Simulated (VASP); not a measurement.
# K3Li (Fm-3m) in VASP: single point with LDA

Aim: the single point of K3Li with LDA.

All numbers are computed with VASP 6.6.1; they aren't measurements. Logs are shortened: lines on timing, memory, paths and dates and some standing lists are left out, and cuts for length are marked.

## Step 1: The cell of the first run

The structure is cubic, space group Fm-3m (No. 225). Conventional cell: a = 9.693 Å, b = 9.693 Å, c = 9.693 Å, α = 90.00°, β = 90.00°, γ = 90.00°. K (site symmetry -43m) has 10 K at 4.20 to 4.85 Å and 4 Li at 4.20 Å within 5.5 Å. K (site symmetry m-3m) has 8 K at 4.20 Å and 6 Li at 4.85 Å within 5.5 Å. Within 5.5 Å of Li (site symmetry m-3m) lie 14 K at 4.20 to 4.85 Å.

## Step 2: Single point, LDA

Contents of INCAR:

```
SYSTEM = K3Li
PREC = Accurate ; ENCUT = 750
EDIFF = 1E-6 ; ISMEAR = -1
SIGMA = 0.1 ; LREAL = .False.
LASPH = .True. ; NELM = 120
ALGO = Normal ; ISIF = 2
LWAVE = .False. ; LCHARG = .True.
LELF = .True. ; LVHAR = .True.
NBANDS = 23 ; GGA_COMPAT = .False.
```

Contents of KPOINTS:

```
Automatic mesh
0
Gamma
  5 5 5
  0 0 0
```

Contents of POSCAR:

```
K3Li
1.0
    0.0000000000      4.8464850000      4.8464850000
    4.8464850000      0.0000000000      4.8464850000
    4.8464850000      4.8464850000      0.0000000000
K Li
3 1
Direct
    0.2500000000      0.2500000000      0.2500000000
    0.7500000000      0.7500000000      0.7500000000
    0.5000000000      0.5000000000      0.5000000000
    0.0000000000      0.0000000000      0.0000000000
```

Potentials or basis: VASP PAW LDA potentials, release 64 (K_sv, Li_sv).

On the command line:

```console
> cat potpaw_LDA.64/K_sv/POTCAR potpaw_LDA.64/Li_sv/POTCAR > POTCAR
> mpirun -np 1 vasp_std > vasp.out
```

OUTCAR:

```text
SYSTEM = K3Li
   PREC = Accurate
   ENCUT = 750
   EDIFF = 1E-6
   ISMEAR = -1
   LREAL = .False.
   LASPH = .True.
   NELM = 120
   ISIF = 2

 ion  position               nearest neighbor table
   1  0.250  0.250  0.250-
   2  0.750  0.750  0.750-
   3  0.500  0.500  0.500-
   4  0.000  0.000  0.000-

  LATTYP: Found a face centered cubic cell.
 ALAT       =     9.6929700000

  Lattice vectors:

 A1 = (   0.0000000000,   4.8464850000,   4.8464850000)
 A2 = (   4.8464850000,   0.0000000000,   4.8464850000)
 A3 = (   4.8464850000,   4.8464850000,   0.0000000000)

Analysis of symmetry for initial positions (statically):
=====================================================================
 Subroutine PRICEL returns:
 Original cell was already a primitive cell.

 Routine SETGRP: Setting up the symmetry group for a
 face centered cubic supercell.

 Subroutine GETGRP returns: Found 48 space group operations
 (whereof 48 operations were pure point group operations)
 out of a pool of 48 trial point group operations.

The static configuration has the point symmetry O_h .

Analysis of symmetry for dynamics (positions and initial velocities):
=====================================================================
 Subroutine PRICEL returns:
 Original cell was already a primitive cell.

 Routine SETGRP: Setting up the symmetry group for a
 face centered cubic supercell.

 Subroutine GETGRP returns: Found 48 space group operations
 (whereof 48 operations were pure point group operations)
 out of a pool of 48 trial point group operations.

The dynamic configuration has the point symmetry O_h .

 Subroutine INISYM returns: Found 48 space group operations
 (whereof 48 operations are pure point group operations),
 and found     1 'primitive' translations

----------------------------------------------------------------------------------------

                                     Primitive cell

  volume of cell :     227.6725

  direct lattice vectors                    reciprocal lattice vectors
     0.000000000  4.846485000  4.846485000    -0.103167553  0.103167553  0.103167553
     4.846485000  0.000000000  4.846485000     0.103167553 -0.103167553  0.103167553
     4.846485000  4.846485000  0.000000000     0.103167553  0.103167553 -0.103167553

  length of vectors
     6.853964817  6.853964817  6.853964817     0.178691444  0.178691444  0.178691444

  position of ions in fractional coordinates (direct lattice)
     0.250000000  0.250000000  0.250000000
     0.750000000  0.750000000  0.750000000
     0.500000000  0.500000000  0.500000000
     0.000000000  0.000000000  0.000000000

  ion indices of the primitive-cell ions
   primitive index   ion index
                 1           1
                 2           2
                 3           3
                 4           4

----------------------------------------------------------------------------------------

 KPOINTS: Automatic mesh

Automatic generation of k-mesh.
 Grid dimensions read from file:
 generate k-points for:    5    5    5

 Generating k-lattice:

  Cartesian coordinates                     Fractional coordinates (reciprocal lattice)
    -0.020633511  0.020633511  0.020633511     0.200000000  0.000000000  0.000000000
     0.020633511 -0.020633511  0.020633511     0.000000000  0.200000000  0.000000000
     0.020633511  0.020633511 -0.020633511     0.000000000  0.000000000  0.200000000

  Length of vectors
     0.035738289  0.035738289  0.035738289

  Shift w.r.t. Gamma in fractional coordinates (k-lattice)
     0.000000000  0.000000000  0.000000000

 Subroutine IBZKPT returns following result:
 ===========================================

 Found     10 irreducible k-points:

 Following reciprocal coordinates:
            Coordinates               Weight
  0.000000  0.000000  0.000000      1.000000
  0.200000  0.000000  0.000000      8.000000
  0.400000  0.000000  0.000000      8.000000
  0.200000  0.200000  0.000000      6.000000
  0.400000  0.200000  0.000000     24.000000
 -0.400000  0.200000  0.000000     24.000000
 -0.200000  0.200000  0.000000     12.000000
  0.400000  0.400000  0.000000      6.000000
 -0.400000  0.400000  0.000000     12.000000
 -0.400000  0.400000  0.200000     24.000000
   k-points           NKPTS =     10   k-points in BZ     NKDIM =     10   number of bands    NBANDS=     23
   number of dos      NEDOS =    301   number of ions     NIONS =      4
   total plane-waves  NPLWV = 262144
   dimension x,y,z NGX =    64 NGY =   64 NGZ =   64
   dimension x,y,z NGXF=   128 NGYF=  128 NGZF=  128
   ions per type =               3   1
   NGX,Y,Z   is equivalent  to a cutoff of  15.52, 15.52, 15.52 a.u.
   NGXF,Y,Z  is equivalent  to a cutoff of  31.05, 31.05, 31.05 a.u.
 SYSTEM =  K3Li
   PREC   = accura    normal or accurate (medium, high low for compatibility)
   ISTART =      0    job   : 0-new  1-cont  2-samecut
   ICHARG =      2    charge: 1-file 2-atom 10-const
   ISPIN  =      1    spin polarized calculation?
   LNONCOLLINEAR =      F non collinear calculations
   LSORBIT =      F    spin-orbit coupling
   LASPH  =      T    aspherical Exc in radial PAW
   ENCUT  =  750.0 eV  55.12 Ry    7.42 a.u.  15.30 15.30 15.30*2*pi/ulx,y,z
   NELM   =    120;   NELMIN=  2; NELMDL= -5     # of ELM steps
   EDIFF  = 0.1E-05   stopping-criterion for ELM
   LREAL  =      F    real-space projection
   EDIFFG = 0.1E-04   stopping-criterion for IOM
   NSW    =      0    number of steps for IOM
   IBRION =     -1    ionic relax: 0-MD 1-quasi-New 2-CG
   NFREE  =      0    steps in history (QN), initial steepest desc. (CG)
   ISIF   =      2    stress and relaxation
   ISYM   =      2    0-nonsym 1-usesym 2-fastsym
   POTIM  = 0.5000    time-step for ionic-motion
   TEBEG  =    0.0;   TEEND  =   0.0 temperature during run
   PSTRESS=    0.0 pullay stress
   NELECT =      30.0000    total number of electrons
   NUPDOWN=      -1.0000    fix difference up-down
   EMIN   =  10.00;   EMAX   =-10.00  energy-range for DOS
   EFERMI =   0.00;   METHOD = LEGACY
   ISMEAR =    -1;   SIGMA  =   0.10  broadening in eV -4-tet -1-fermi 0-gaus
   EFERMI_NEDOS =   21; number of points for ismear=-14 and -15
   IALGO  =     38    algorithm
   IMIX   =      4    mixing-type and parameters
     AMIX     =   0.40;   BMIX     =  1.00
     AMIX_MAG =   1.60;   BMIX_MAG =  1.00
  volume/ion in A,a.u.               =      56.92       384.10
  Fermi-wavevector in a.u.,A,eV,Ry     =   0.833064  1.574263  9.442384  0.693996
  Thomas-Fermi vector in A             =   1.946225
   LORBIT       =      0    0 simple, 1 ext, 2 COOP (PROOUT), +10 PAW based schemes
   GGA     = CA    functional components
   LHFCALC =     F    Hartree Fock is set to
   AEXX    =    0.0000 exact exchange contribution
   IVDW    =     0    specifies the selected vdW correction
   LEPSILON=     F    determine dielectric tensor
   LRPA    =     F    only Hartree local field effects (RPA)
 non-spin polarized calculation
  energy-cutoff  :      750.00
  volume of cell :      227.67
 maximum number of plane-waves:     10777
 NGX is ok and might be reduce to    64

 number of electron      30.0000004 magnetization

 Free energy of the ion-electron system (eV)
  ---------------------------------------------------
  ext. energy  EPLUGINS =         0.00000000
  ---------------------------------------------------
  free energy    TOTEN  =        -5.15373939 eV

  energy without entropy =       -5.05843108  energy(sigma->0) =       -5.10608524

 E-fermi :  -0.1502     XC(G=0):  -6.1858

 val. band max:       -0.2432077401   @ k =  -0.4000   0.4000   0.2000
 cond. band min:       0.0159861619   @ k =  -0.2000   0.2000   0.0000
 fundamental gap:      0.2591939020
 Fermi energy:        -0.1501761892

 k-point     1 :       0.0000    0.0000    0.0000
  band No.  band energies     occupation
      1     -47.0689      2.00000
      2     -31.9622      2.00000
      3     -31.7334      2.00000
      4     -31.7310      2.00000
      5     -15.6912      2.00000
      6     -15.6912      2.00000
[... 15 lines left out ...]
     22       1.9903      0.00000
     23       2.7051      0.00000

 k-point     2 :       0.2000    0.0000    0.0000
  band No.  band energies     occupation
      1     -47.0688      2.00000
      2     -31.9621      2.00000
      3     -31.7332      2.00000
      4     -31.7313      2.00000
      5     -15.6924      2.00000
      6     -15.6924      2.00000
[... 15 lines left out ...]
     22       2.2051      0.00000
     23       3.1151      0.00000

 k-point     3 :       0.4000    0.0000    0.0000
  band No.  band energies     occupation
      1     -47.0688      2.00000
      2     -31.9619      2.00000
      3     -31.7327      2.00000
      4     -31.7319      2.00000
      5     -15.6943      2.00000
      6     -15.6943      2.00000
[... 15 lines left out ...]
     22       2.6761      0.00000
     23       2.6761      0.00000

 k-point     4 :       0.2000    0.2000    0.0000
  band No.  band energies     occupation
      1     -47.0688      2.00000
      2     -31.9621      2.00000
      3     -31.7332      2.00000
      4     -31.7313      2.00000
      5     -15.6939      2.00000
      6     -15.6939      2.00000
[... 15 lines left out ...]
     22       2.4955      0.00000
     23       3.4579      0.00000

 k-point     5 :       0.4000    0.2000    0.0000
  band No.  band energies     occupation
      1     -47.0688      2.00000
      2     -31.9619      2.00000
      3     -31.7328      2.00000
      4     -31.7318      2.00000
      5     -15.6960      2.00000
      6     -15.6953      2.00000
[... 70 lines left out ...]
 k-point     8 :       0.4000    0.4000    0.0000
  band No.  band energies     occupation
      1     -47.0688      2.00000
      2     -31.9619      2.00000
      3     -31.7329      2.00000
      4     -31.7318      2.00000
      5     -15.6984      2.00000
      6     -15.6984      2.00000
[... 15 lines left out ...]
     22       3.1824      0.00000
     23       3.4844      0.00000

 k-point     9 :      -0.4000    0.4000    0.0000
  band No.  band energies     occupation
      1     -47.0688      2.00000
      2     -31.9618      2.00000
      3     -31.7326      2.00000
      4     -31.7321      2.00000
      5     -15.6983      2.00000
      6     -15.6975      2.00000
[... 15 lines left out ...]
     22       3.2599      0.00000
     23       3.2767      0.00000

 k-point    10 :      -0.4000    0.4000    0.2000
  band No.  band energies     occupation
      1     -47.0688      2.00000
      2     -31.9619      2.00000
      3     -31.7326      2.00000
      4     -31.7321      2.00000
      5     -15.6983      2.00000
      6     -15.6941      2.00000
[... 15 lines left out ...]
     22       3.2030      0.00000
     23       3.3363      0.00000

------------------------ aborting loop because EDIFF is reached ----------------------------------------

  FORCE on cell =-STRESS in cart. coord.  units (eV):
  Direction    XX          YY          ZZ          XY          YZ          ZX
  --------------------------------------------------------------------------------------
  -------------------------------------------------------------------------------------
  Total       -0.6905711     -0.6905711     -0.6905711     -0.0000000      0.0000000      0.0000000
  in kB       -4.8596877     -4.8596877     -4.8596877     -0.0000000      0.0000000      0.0000000
  external PRESSURE =      -4.8596877 kB  Pullay stress =       0.0000000 kB

 VOLUME and BASIS-vectors are now :
 -----------------------------------------------------------------------------
  energy-cutoff  :      750.00
  volume of cell :      227.67
      direct lattice vectors                 reciprocal lattice vectors
     0.000000000  4.846485000  4.846485000    -0.103167553  0.103167553  0.103167553
     4.846485000  0.000000000  4.846485000     0.103167553 -0.103167553  0.103167553
     4.846485000  4.846485000  0.000000000     0.103167553  0.103167553 -0.103167553

 POSITION                                       TOTAL-FORCE (eV/Angst)
 -----------------------------------------------------------------------------------
      2.42324      2.42324      2.42324        -0.000000      0.000000     -0.000000
      7.26973      7.26973      7.26973         0.000000      0.000000      0.000000
      4.84649      4.84649      4.84649         0.000000     -0.000000      0.000000
      0.00000      0.00000      0.00000         0.000000     -0.000000      0.000000
 -----------------------------------------------------------------------------------
    total drift:                               -0.000000      0.000000     -0.000000

  FREE ENERGIE OF THE ION-ELECTRON SYSTEM (eV)
  ---------------------------------------------------
  free  energy   TOTEN  =        -5.1537393869 eV

  energy  without entropy=       -5.0584310839  energy(sigma->0) =       -5.10608524
```

Run time: 1.9 min. Hardware: 1 thread of Intel Xeon 8481C, shared host; peak memory 0.43 GiB.

What came out:

```yaml
Free_energy: -5.1537 eV
Pressure: -0.5 GPa
Band_gap_on_the_k_mesh: zero (bands 15 and 16 overlap by 1.54 eV)
```

The gap in the log of VASP goes by the Fermi energy; the results here count the filled bands.